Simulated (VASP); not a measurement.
# Ni (Fm-3m) in VASP: single point with PBE

Aim: the single point of Ni with PBE.

All numbers are computed with VASP 6.6.1; they aren't measurements. Logs are shortened: lines on timing, memory, paths and dates and some standing lists are left out, and cuts for length are marked.

## (1) The cell of the first run

It takes space group Fm-3m (No. 225, cubic). Conventional cell: a = 3.524 Å, b = 3.524 Å, c = 3.524 Å, α = 90.00°, β = 90.00°, γ = 90.00°. Within 3.3 Å of Ni (site symmetry m-3m) lie 12 Ni at 2.49 Å.

## (2) Single point, PBE

Contents of INCAR:

```
ALGO = Normal
EDIFF = 1E-6
ENCUT = 600
GGA = PE
GGA_COMPAT = F
ISIF = 2
ISMEAR = 0
LASPH = T
LCHARG = F
LREAL = F
LWAVE = F
NBANDS = 11
NELM = 120
PREC = Accurate
SIGMA = 0.1
```

Contents of KPOINTS:

```
k-points
0
Gamma
  8 8 8
```

Contents of POSCAR:

```
Ni
1.0
    0.0000000000      1.7619350000      1.7619350000
    1.7619350000      0.0000000000      1.7619350000
    1.7619350000      1.7619350000      0.0000000000
Ni
1
Direct
    0.0000000000      0.0000000000      0.0000000000
```

Potentials or basis: VASP PAW PBE potentials, release 64 (Ni).

Run with:

```
$ cat potpaw_PBE.64/Ni/POTCAR > POTCAR
$ mpirun -np 1 vasp_std > vasp.out
```

OUTCAR:

```text
EDIFF = 1E-6
   ENCUT = 600
   GGA = PE
   ISIF = 2
   ISMEAR = 0
   LASPH = T
   LREAL = F
   NELM = 120
   PREC = Accurate

 ion  position               nearest neighbor table
   1  0.000  0.000  0.000-

  LATTYP: Found a face centered cubic cell.
 ALAT       =     3.5238700000

  Lattice vectors:

 A1 = (   0.0000000000,   1.7619350000,   1.7619350000)
 A2 = (   1.7619350000,   0.0000000000,   1.7619350000)
 A3 = (   1.7619350000,   1.7619350000,   0.0000000000)

Analysis of symmetry for initial positions (statically):
=====================================================================
 Subroutine PRICEL returns:
 Original cell was already a primitive cell.

 Routine SETGRP: Setting up the symmetry group for a
 face centered cubic supercell.

 Subroutine GETGRP returns: Found 48 space group operations
 (whereof 48 operations were pure point group operations)
 out of a pool of 48 trial point group operations.

The static configuration has the point symmetry O_h .

Analysis of symmetry for dynamics (positions and initial velocities):
=====================================================================
 Subroutine PRICEL returns:
 Original cell was already a primitive cell.

 Routine SETGRP: Setting up the symmetry group for a
 face centered cubic supercell.

 Subroutine GETGRP returns: Found 48 space group operations
 (whereof 48 operations were pure point group operations)
 out of a pool of 48 trial point group operations.

The dynamic configuration has the point symmetry O_h .

 Subroutine INISYM returns: Found 48 space group operations
 (whereof 48 operations are pure point group operations),
 and found     1 'primitive' translations

----------------------------------------------------------------------------------------

                                     Primitive cell

  volume of cell :      10.9396

  direct lattice vectors                    reciprocal lattice vectors
     0.000000000  1.761935000  1.761935000    -0.283778914  0.283778914  0.283778914
     1.761935000  0.000000000  1.761935000     0.283778914 -0.283778914  0.283778914
     1.761935000  1.761935000  0.000000000     0.283778914  0.283778914 -0.283778914

  length of vectors
     2.491752373  2.491752373  2.491752373     0.491519496  0.491519496  0.491519496

  position of ions in fractional coordinates (direct lattice)
     0.000000000  0.000000000  0.000000000

  ion indices of the primitive-cell ions
   primitive index   ion index
                 1           1

----------------------------------------------------------------------------------------

 KPOINTS: k-points

Automatic generation of k-mesh.
 Grid dimensions read from file:
 generate k-points for:    8    8    8

 Generating k-lattice:

  Cartesian coordinates                     Fractional coordinates (reciprocal lattice)
    -0.035472364  0.035472364  0.035472364     0.125000000  0.000000000  0.000000000
     0.035472364 -0.035472364  0.035472364     0.000000000  0.125000000  0.000000000
     0.035472364  0.035472364 -0.035472364     0.000000000  0.000000000  0.125000000

  Length of vectors
     0.061439937  0.061439937  0.061439937

  Shift w.r.t. Gamma in fractional coordinates (k-lattice)
     0.000000000  0.000000000  0.000000000

 Subroutine IBZKPT returns following result:
 ===========================================

 Found     29 irreducible k-points:

 Following reciprocal coordinates:
            Coordinates               Weight
  0.000000  0.000000  0.000000      1.000000
  0.125000  0.000000  0.000000      8.000000
  0.250000  0.000000  0.000000      8.000000
  0.375000  0.000000  0.000000      8.000000
  0.500000  0.000000  0.000000      4.000000
  0.125000  0.125000  0.000000      6.000000
[... 16 lines left out ...]
  0.500000  0.250000  0.125000     48.000000
 -0.375000  0.250000  0.125000     24.000000
 [... further k-points ...]
   k-points           NKPTS =     29   k-points in BZ     NKDIM =     29   number of bands    NBANDS=     11
   number of dos      NEDOS =    301   number of ions     NIONS =      1
   total plane-waves  NPLWV =   8000
   dimension x,y,z NGX =    20 NGY =   20 NGZ =   20
   dimension x,y,z NGXF=    40 NGYF=   40 NGZF=   40
   ions per type =               1
   NGX,Y,Z   is equivalent  to a cutoff of  13.34, 13.34, 13.34 a.u.
   NGXF,Y,Z  is equivalent  to a cutoff of  26.69, 26.69, 26.69 a.u.
 SYSTEM =  unknown system
   PREC   = accura    normal or accurate (medium, high low for compatibility)
   ISTART =      0    job   : 0-new  1-cont  2-samecut
   ICHARG =      2    charge: 1-file 2-atom 10-const
   ISPIN  =      1    spin polarized calculation?
   LNONCOLLINEAR =      F non collinear calculations
   LSORBIT =      F    spin-orbit coupling
   LASPH  =      T    aspherical Exc in radial PAW
   ENCUT  =  600.0 eV  44.10 Ry    6.64 a.u.   4.98  4.98  4.98*2*pi/ulx,y,z
   NELM   =    120;   NELMIN=  2; NELMDL= -5     # of ELM steps
   EDIFF  = 0.1E-05   stopping-criterion for ELM
   LREAL  =      F    real-space projection
   EDIFFG = 0.1E-04   stopping-criterion for IOM
   NSW    =      0    number of steps for IOM
   IBRION =     -1    ionic relax: 0-MD 1-quasi-New 2-CG
   NFREE  =      0    steps in history (QN), initial steepest desc. (CG)
   ISIF   =      2    stress and relaxation
   ISYM   =      2    0-nonsym 1-usesym 2-fastsym
   POTIM  = 0.5000    time-step for ionic-motion
   TEBEG  =    0.0;   TEEND  =   0.0 temperature during run
   PSTRESS=    0.0 pullay stress
   NELECT =      10.0000    total number of electrons
   NUPDOWN=      -1.0000    fix difference up-down
   EMIN   =  10.00;   EMAX   =-10.00  energy-range for DOS
   EFERMI =   0.00;   METHOD = LEGACY
   ISMEAR =     0;   SIGMA  =   0.10  broadening in eV -4-tet -1-fermi 0-gaus
   EFERMI_NEDOS =   21; number of points for ismear=-14 and -15
   IALGO  =     38    algorithm
   IMIX   =      4    mixing-type and parameters
     AMIX     =   0.40;   BMIX     =  1.00
     AMIX_MAG =   1.60;   BMIX_MAG =  1.00
  volume/ion in A,a.u.               =      10.94        73.82
  Fermi-wavevector in a.u.,A,eV,Ry     =   1.588821  3.002436 34.345893  2.524352
  Thomas-Fermi vector in A             =   2.687765
   LORBIT       =      0    0 simple, 1 ext, 2 COOP (PROOUT), +10 PAW based schemes
   GGA     = PE    functional components
   LHFCALC =     F    Hartree Fock is set to
   AEXX    =    0.0000 exact exchange contribution
   IVDW    =     0    specifies the selected vdW correction
   LEPSILON=     F    determine dielectric tensor
   LRPA    =     F    only Hartree local field effects (RPA)
 non-spin polarized calculation
 Gauss-broadening in eV      SIGMA  =   0.10
  energy-cutoff  :      600.00
  volume of cell :       10.94
 maximum number of plane-waves:       380
   NGX =  9   NGY =  9   NGZ =  9

 number of electron      10.0000010 magnetization

 Free energy of the ion-electron system (eV)
  ---------------------------------------------------
  ext. energy  EPLUGINS =         0.00000000
  ---------------------------------------------------
  free energy    TOTEN  =        -5.39563140 eV

  energy without entropy =       -5.37346364  energy(sigma->0) =       -5.38454752

 E-fermi :   9.1085     XC(G=0): -13.2228

 val. band max:        9.1017603552   @ k =   0.5000   0.1250   0.0000
 cond. band min:       9.1124405554   @ k =  -0.3750   0.3750   0.1250
 fundamental gap:      0.0106802002
 Fermi energy:         9.1085190943

 k-point     1 :       0.0000    0.0000    0.0000
  band No.  band energies     occupation
      1       0.3086      2.00000
      2       7.2702      2.00000
      3       7.2702      2.00000
      4       7.2702      2.00000
      5       8.3556      2.00000
      6       8.3556      2.00000
      7      32.8940      0.00000
      8      36.7846      0.00000
      9      36.7846      0.00000
     10      36.7846      0.00000
     11      39.7682      0.00000

 k-point     2 :       0.1250    0.0000    0.0000
  band No.  band energies     occupation
      1       0.9100      2.00000
      2       7.1185      2.00000
      3       7.3899      2.00000
      4       7.3899      2.00000
      5       8.3141      2.00000
      6       8.3141      2.00000
      7      30.0523      0.00000
      8      33.9313      0.00000
      9      35.7807      0.00000
     10      35.7807      0.00000
     11      40.8712      0.00000

 k-point     3 :       0.2500    0.0000    0.0000
  band No.  band energies     occupation
      1       2.5482      2.00000
      2       6.8997      2.00000
      3       7.4705      2.00000
      4       7.4705      2.00000
      5       8.4517      2.00000
      6       8.4517      2.00000
      7      23.7378      0.00000
      8      32.9979      0.00000
      9      34.6728      0.00000
     10      34.6728      0.00000
     11      40.2353      0.00000

 k-point     4 :       0.3750    0.0000    0.0000
  band No.  band energies     occupation
      1       4.2762      2.00000
      2       7.3138      2.00000
      3       7.3138      2.00000
      4       7.5404      2.00000
      5       8.8725      1.99915
      6       8.8725      1.99915
      7      18.1370      0.00000
      8      31.8757      0.00000
      9      34.0826      0.00000
     10      34.0826      0.00000
     11      37.7465      0.00000
[... 239 lines left out ...]
 k-point    22 :       0.3750    0.2500    0.1250
  band No.  band energies     occupation
      1       3.8276      2.00000
      2       6.4196      2.00000
      3       7.2422      2.00000
      4       8.1322      2.00000
      5       8.1786      2.00000
      6       9.2014      0.18923
      7      24.5863      0.00000
      8      25.2838      0.00000
      9      30.6718      0.00000
     10      35.1026      0.00000
     11      38.0041      0.00000

 k-point    23 :       0.5000    0.2500    0.1250
  band No.  band energies     occupation
      1       5.2658      2.00000
      2       6.4514      2.00000
      3       6.8923      2.00000
      4       7.9682      2.00000
      5       8.7726      2.00000
      6      10.6549      0.00000
      7      19.1721      0.00000
      8      24.7134      0.00000
      9      27.8144      0.00000
     10      35.3378      0.00000
     11      39.0609      0.00000

 k-point    24 :      -0.3750    0.2500    0.1250
  band No.  band energies     occupation
      1       5.6216      2.00000
      2       6.4312      2.00000
      3       7.1068      2.00000
      4       7.8394      2.00000
      5       9.0108      1.83322
      6      12.7653      0.00000
      7      15.5143      0.00000
      8      25.2680      0.00000
      9      26.1584      0.00000
     10      34.9328      0.00000
     11      39.0895      0.00000

 [... further k-points ...]

------------------------ aborting loop because EDIFF is reached ----------------------------------------

  FORCE on cell =-STRESS in cart. coord.  units (eV):
  Direction    XX          YY          ZZ          XY          YZ          ZX
  --------------------------------------------------------------------------------------
  -------------------------------------------------------------------------------------
  Total       -0.1139098     -0.1139098     -0.1139098      0.0000000      0.0000000      0.0000000
  in kB      -16.6829136    -16.6829136    -16.6829136      0.0000000      0.0000000      0.0000000
  external PRESSURE =     -16.6829136 kB  Pullay stress =       0.0000000 kB

 VOLUME and BASIS-vectors are now :
 -----------------------------------------------------------------------------
  energy-cutoff  :      600.00
  volume of cell :       10.94
      direct lattice vectors                 reciprocal lattice vectors
     0.000000000  1.761935000  1.761935000    -0.283778914  0.283778914  0.283778914
     1.761935000  0.000000000  1.761935000     0.283778914 -0.283778914  0.283778914
     1.761935000  1.761935000  0.000000000     0.283778914  0.283778914 -0.283778914

 POSITION                                       TOTAL-FORCE (eV/Angst)
 -----------------------------------------------------------------------------------
      0.00000      0.00000      0.00000        -0.000000      0.000000      0.000000
 -----------------------------------------------------------------------------------
    total drift:                                0.000000     -0.000000      0.000000

  FREE ENERGIE OF THE ION-ELECTRON SYSTEM (eV)
  ---------------------------------------------------
  free  energy   TOTEN  =        -5.3956314044 eV

  energy  without entropy=       -5.3734636378  energy(sigma->0) =       -5.38454752
```

Wall time 5.8 s (1 thread of Intel Xeon (Emerald Rapids), shared host); peak memory 0.12 GiB.

Results:

```
Free energy            : -5.3956 eV
Pressure               : -1.7 GPa
Band gap on the k mesh : zero (bands 5 and 6 overlap by 0.96 eV)
```

Caveat: the k points lie up to 0.39 Å⁻¹ apart, too coarse for converged energies and pressures of a metal; the run has no spin polarisation.
